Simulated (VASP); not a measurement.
# Ni (Pm-3m) in VASP: single point with PBEsol

Aim: the single point of Ni with PBEsol.

Everything below comes from runs of VASP 6.6.1. Logs are shortened: lines on timing, memory, paths and dates and some standing lists are left out, and cuts for length are marked.

**1. The cell of the first run**

Symmetry: Pm-3m, No. 221, cubic system. Conventional cell: a = 2.290 Å, b = 2.290 Å, c = 2.290 Å, α = 90.00°, β = 90.00°, γ = 90.00°. Ni (site symmetry m-3m) has 6 Ni at 2.29 Å within 3.0 Å.

**2. Single point, PBEsol**

Contents of INCAR:

```
PREC = Accurate
ENCUT = 520
EDIFF = 1E-6
ISMEAR = -1
SIGMA = 0.13605693000000002
LREAL = F
LASPH = T
NELM = 100
ALGO = Normal
ISIF = 2
LWAVE = F
LCHARG = F
GGA = PS
NBANDS = 11
```

Contents of KPOINTS:

```
regular mesh
0
Gamma
  14 14 14
```

Contents of POSCAR:

```
Ni
1.0
    2.2903184724      0.0000000000      0.0000000000
    0.0000000000      2.2903184724      0.0000000000
    0.0000000000      0.0000000000      2.2903184724
Ni
1
Direct
    0.0000000000      0.0000000000      0.0000000000
```

Potentials or basis: VASP PAW PBE potentials, release 64 (Ni).

Launch:

```bash
$ cat potpaw_PBE.64/Ni/POTCAR > POTCAR
$ mpirun -np 1 vasp_std > vasp.out
```

OUTCAR:

```text
PREC = Accurate
   ENCUT = 520
   EDIFF = 1E-6
   ISMEAR = -1
   LREAL = F
   LASPH = T
   NELM = 100
   ISIF = 2
   GGA = PS

 ion  position               nearest neighbor table
   1  0.000  0.000  0.000-

  LATTYP: Found a simple cubic cell.
 ALAT       =     2.2903184724

  Lattice vectors:

 A1 = (   2.2903184724,   0.0000000000,   0.0000000000)
 A2 = (   0.0000000000,   2.2903184724,   0.0000000000)
 A3 = (   0.0000000000,   0.0000000000,   2.2903184724)

Analysis of symmetry for initial positions (statically):
=====================================================================
 Subroutine PRICEL returns:
 Original cell was already a primitive cell.

 Routine SETGRP: Setting up the symmetry group for a
 simple cubic supercell.

 Subroutine GETGRP returns: Found 48 space group operations
 (whereof 48 operations were pure point group operations)
 out of a pool of 48 trial point group operations.

The static configuration has the point symmetry O_h .

Analysis of symmetry for dynamics (positions and initial velocities):
=====================================================================
 Subroutine PRICEL returns:
 Original cell was already a primitive cell.

 Routine SETGRP: Setting up the symmetry group for a
 simple cubic supercell.

 Subroutine GETGRP returns: Found 48 space group operations
 (whereof 48 operations were pure point group operations)
 out of a pool of 48 trial point group operations.

The dynamic configuration has the point symmetry O_h .

 Subroutine INISYM returns: Found 48 space group operations
 (whereof 48 operations are pure point group operations),
 and found     1 'primitive' translations

----------------------------------------------------------------------------------------

                                     Primitive cell

  volume of cell :      12.0140

  direct lattice vectors                    reciprocal lattice vectors
     2.290318472  0.000000000  0.000000000     0.436620501  0.000000000  0.000000000
     0.000000000  2.290318472  0.000000000     0.000000000  0.436620501  0.000000000
     0.000000000  0.000000000  2.290318472     0.000000000  0.000000000  0.436620501

  length of vectors
     2.290318472  2.290318472  2.290318472     0.436620501  0.436620501  0.436620501

  position of ions in fractional coordinates (direct lattice)
     0.000000000  0.000000000  0.000000000

  ion indices of the primitive-cell ions
   primitive index   ion index
                 1           1

[... 80 lines left out ...]
   TEBEG  =    0.0;   TEEND  =   0.0 temperature during run
   PSTRESS=    0.0 pullay stress
   NELECT =      10.0000    total number of electrons
   NUPDOWN=      -1.0000    fix difference up-down
   EMIN   =  10.00;   EMAX   =-10.00  energy-range for DOS
   EFERMI =   0.00;   METHOD = LEGACY
   ISMEAR =    -1;   SIGMA  =   0.14  broadening in eV -4-tet -1-fermi 0-gaus
   EFERMI_NEDOS =   21; number of points for ismear=-14 and -15
   IALGO  =     38    algorithm
   IMIX   =      4    mixing-type and parameters
     AMIX     =   0.40;   BMIX     =  1.00
     AMIX_MAG =   1.60;   BMIX_MAG =  1.00
  volume/ion in A,a.u.               =      12.01        81.07
  Fermi-wavevector in a.u.,A,eV,Ry     =   1.539970  2.910122 32.266324  2.371508
  Thomas-Fermi vector in A             =   2.646123
   LORBIT       =      0    0 simple, 1 ext, 2 COOP (PROOUT), +10 PAW based schemes
   GGA     = PS    functional components
   LHFCALC =     F    Hartree Fock is set to
   AEXX    =    0.0000 exact exchange contribution
   IVDW    =     0    specifies the selected vdW correction
   LEPSILON=     F    determine dielectric tensor
   LRPA    =     F    only Hartree local field effects (RPA)
 non-spin polarized calculation
  energy-cutoff  :      520.00
  volume of cell :       12.01
 maximum number of plane-waves:       341
 NGX is ok and might be reduce to    18
   NGX =  9   NGY =  9   NGZ =  9

 number of electron      10.0000003 magnetization

 Free energy of the ion-electron system (eV)
  ---------------------------------------------------
  ext. energy  EPLUGINS =         0.00000000
  ---------------------------------------------------
  free energy    TOTEN  =        -5.42995046 eV

  energy without entropy =       -5.29866436  energy(sigma->0) =       -5.36430741

 E-fermi :   7.8365     XC(G=0): -12.7635

 val. band max:        7.8331583531   @ k =   0.0714   0.0714   0.0000
 cond. band min:       7.8394337535   @ k =   0.1429   0.0714   0.0000
 fundamental gap:      0.0062754004
 Fermi energy:         7.8364770068

 k-point     1 :       0.0000    0.0000    0.0000
  band No.  band energies     occupation
      1      -0.4394      2.00000
      2       4.2862      2.00000
      3       4.2862      2.00000
      4       7.8787      0.84616
      5       7.8787      0.84616
      6       7.8787      0.84616
      7      27.8631      0.00000
      8      27.8631      0.00000
      9      27.8631      0.00000
     10      31.7897      0.00000
     11      31.7897      0.00000
[... 309 lines left out ...]
 k-point    24 :       0.3571    0.2143    0.0000
  band No.  band energies     occupation
      1       3.6633      2.00000
      2       4.9454      2.00000
      3       5.8135      2.00000
      4       7.0227      1.99496
      5       7.5449      1.78999
      6       7.5897      1.71965
      7      15.4520      0.00000
      8      23.7277      0.00000
      9      31.3079      0.00000
     10      34.3048      0.00000
     11      34.7166      0.00000

 [... further k-points ...]

------------------------ aborting loop because EDIFF is reached ----------------------------------------

  FORCE on cell =-STRESS in cart. coord.  units (eV):
  Direction    XX          YY          ZZ          XY          YZ          ZX
  --------------------------------------------------------------------------------------
  -------------------------------------------------------------------------------------
  Total       -0.0250340     -0.0250340     -0.0250340      0.0000000      0.0000000     -0.0000000
  in kB       -3.3385194     -3.3385194     -3.3385194      0.0000000      0.0000000     -0.0000000
  external PRESSURE =      -3.3385194 kB  Pullay stress =       0.0000000 kB

 VOLUME and BASIS-vectors are now :
 -----------------------------------------------------------------------------
  energy-cutoff  :      520.00
  volume of cell :       12.01
      direct lattice vectors                 reciprocal lattice vectors
     2.290318472  0.000000000  0.000000000     0.436620501  0.000000000  0.000000000
     0.000000000  2.290318472  0.000000000     0.000000000  0.436620501  0.000000000
     0.000000000  0.000000000  2.290318472     0.000000000  0.000000000  0.436620501

 POSITION                                       TOTAL-FORCE (eV/Angst)
 -----------------------------------------------------------------------------------
      0.00000      0.00000      0.00000         0.000000      0.000000      0.000000
 -----------------------------------------------------------------------------------
    total drift:                               -0.000000      0.000000      0.000000

  FREE ENERGIE OF THE ION-ELECTRON SYSTEM (eV)
  ---------------------------------------------------
  free  energy   TOTEN  =        -5.4299504619 eV

  energy  without entropy=       -5.2986643556  energy(sigma->0) =       -5.36430741
```

Run time: 5 s. Hardware: 1 thread of Intel Xeon 6975P-C (Granite Rapids), shared host; peak memory 0.13 GiB.

What came out:

| Property | Result |
| --- | --- |
| Free energy | -5.4300 eV |
| Pressure | -0.3 GPa |
| Band gap on the k mesh | zero (band 5 reaches 8.68 eV, above the bottom of band 6 at 7.32 eV) |

Caveat: the PAW data sets were made with another functional, which shifts forces and pressure a little; the run has no spin polarisation. Spin polarisation is off, so any magnetic state and its effect on volume and gap are missing.
